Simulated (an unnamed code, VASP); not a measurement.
**Two plane-wave programs on PtAuC4N4**

```
CELL_PARAMETERS angstrom
6.11339 0.00000 0.00000
0.00000 6.11339 0.00000
0.00000 0.00000 6.11339
ATOMIC_POSITIONS crystal
Pt 0.00000 0.00000 0.00000
C 0.18760 0.18760 0.18760
C 0.18760 0.81240 0.81240
C 0.81240 0.18760 0.81240
C 0.81240 0.81240 0.18760
Au 0.50000 0.50000 0.50000
N 0.29882 0.29882 0.29882
N 0.29882 0.70118 0.70118
N 0.70118 0.29882 0.70118
N 0.70118 0.70118 0.29882
```

Alike in both runs: functional PBE; k mesh 4 × 4 × 4; occupations gaussian, width 0.1 eV; no spin polarisation.

The unnamed code relaxed the structure, and its values are those at the end. VASP's run is a single point on that final structure, the one shown.

```csv
,VASP,unnamed code
version,VASP 6.6.1,unnamed code
potentials or method,"VASP PAW PBE potentials, release 64 (Pt_sv_GW, C, Au_sv_GW, N)","scalar-relativistic, plane waves, PAW"
plane-wave cutoff (eV),700,420
valence electrons in the cell,73,73
```

The unnamed code gave:

| Property | Result |
| --- | --- |
| gap on the k mesh at the Fermi level (eV) | none |
| pressure (GPa) | 0.0 |
| rms of the force components (eV/Å) | 0.030 |

Task: What did VASP give for the same quantities?

Result: gap on the k mesh at the Fermi level (eV): none; pressure (GPa): 0.1; rms of the force components (eV/Å): 0.130.

A gap of «none» marks a metal or a gap that the smearing closes. One of these differences is far larger than is usual between the two programs; its cause wasn't traced. The functional is the same, so the differences come from potentials, cutoffs and numerics.

Spin-orbit coupling is off throughout. Noted on VASP's run: the standard files for N, O and F lose accuracy on very short bonds.

Cost of the runs:

|  | unnamed code | VASP |
| --- | --- | --- |
| wall time | 30 s | not given |
| run on | 1 thread | 1 core |
| processor | Intel Xeon 6975P-C (Granite Rapids) | Intel Xeon Platinum 8259CL (Skylake/Cascade Lake) |
| launch command | `dft run input.yaml --threads 1 --pin off --max-ram 2560MiB --backend cpu --events-out ev --progress --plain --runs-dir out` | `mpirun -np 1 vasp_std > vasp.out` |

Each time is that of a single run on a shared host, so it is rough. The unnamed code's time covers its whole relaxation, of 7 steps. The unnamed code was a development build.
